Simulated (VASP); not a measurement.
Crystal: HCl.

```
CELL_PARAMETERS angstrom
-2.12537 2.87418 2.17190
2.12537 -2.87418 2.17190
2.12537 2.87418 -2.17190
ATOMIC_POSITIONS crystal
H 0.68652 0.68652 0.00000
Cl 0.98148 0.98148 0.00000
```

```yaml
Program: VASP 6.6.1
Task: relaxation of cell and atoms
Functional: PBEsol
Potentials_or_basis: VASP PAW PBE potentials, release 64 (H_h, Cl)
Cutoff: 910 eV
k_mesh: 8 × 8 × 8
Occupations: gaussian, width 0.02 eV
Spin: no spin polarisation
```

At the start: pressure 0.2 GPa; volume 26.53 Å³/atom.

Where does the relaxation end?

Over 86 steps the energy falls by 28.3 meV/atom and the volume is 20.28 Å³/atom (-23.6 %); space group Imm2 (No. 44, to 0.1 Å) before, I4mm (No. 107, to 0.1 Å).

The path:
```
step  energy change (eV)  largest force (eV/Å)  pressure (GPa)  volume (Å³)
   1              0.0000                0.2440            0.21        53.07
   4             -0.0012                0.0252           -0.14        53.14
   7             -0.0056                0.0218           -0.13        51.70
  10             -0.0414                0.2211            0.71        39.32
  13             -0.0398                0.5122            1.48        37.40
  16             -0.0409                0.4628            1.42        37.18
  19             -0.0433                0.0769            1.02        35.29
  22             -0.0450                0.1130            0.91        36.18
  25             -0.0463                0.0685            0.39        37.29
  28             -0.0477                0.0115            0.43        37.69
  31             -0.0509                0.1964            0.57        39.20
  34             -0.0532                0.1186           -0.14        40.47
  37             -0.0540                0.0669           -0.19        42.04
  40             -0.0542                0.0066           -0.05        41.84
  43             -0.0552                0.0174           -0.02        40.74
  46             -0.0556                0.0034            0.13        39.42
  49             -0.0562                0.0898           -0.06        39.36
  52             -0.0564                0.0102            0.12        39.32
  55             -0.0564                0.0020            0.10        39.34
  58             -0.0565                0.0157            0.05        39.50
  61             -0.0565                0.0068            0.04        39.75
  64             -0.0565                0.0041            0.05        39.78
  67             -0.0566                0.0046            0.01        40.02
  70             -0.0566                0.0112            0.02        40.21
  73             -0.0566                0.0046            0.00        40.29
  76             -0.0566                0.0191            0.01        40.53
  79             -0.0566                0.0032           -0.02        40.60
  82             -0.0567                0.0217            0.01        40.63
  85             -0.0567                0.0076           -0.01        40.60
  86             -0.0567                0.0023           -0.01        40.56
```

Final structure:
```
H Cl
1.0
    -1.96085    1.97104    2.62336
     1.96085   -1.97104    2.62336
     1.96085    1.97104   -2.62336
H Cl
1 1
Direct
  0.71056 0.71056 0.00000
  0.95744 0.95744 0.00000
```

Caveat: the volume moved by over 15 % at a fixed basis, so the end points are rough; this functional lacks dispersion, which holds the molecules together, so the pressure and a relaxed volume are unreliable; the PAW data sets were made with another functional, which shifts forces and pressure a little.

Time and hardware: the PBEsol cell relaxation behind this (2 atoms in its input) took 54 min of wall time on one MPI rank of Intel Xeon Platinum 8259CL (Skylake/Cascade Lake). Launch command: `mpirun -np 1 vasp_std > vasp.out`. The host was shared with other jobs, which can slow a run.
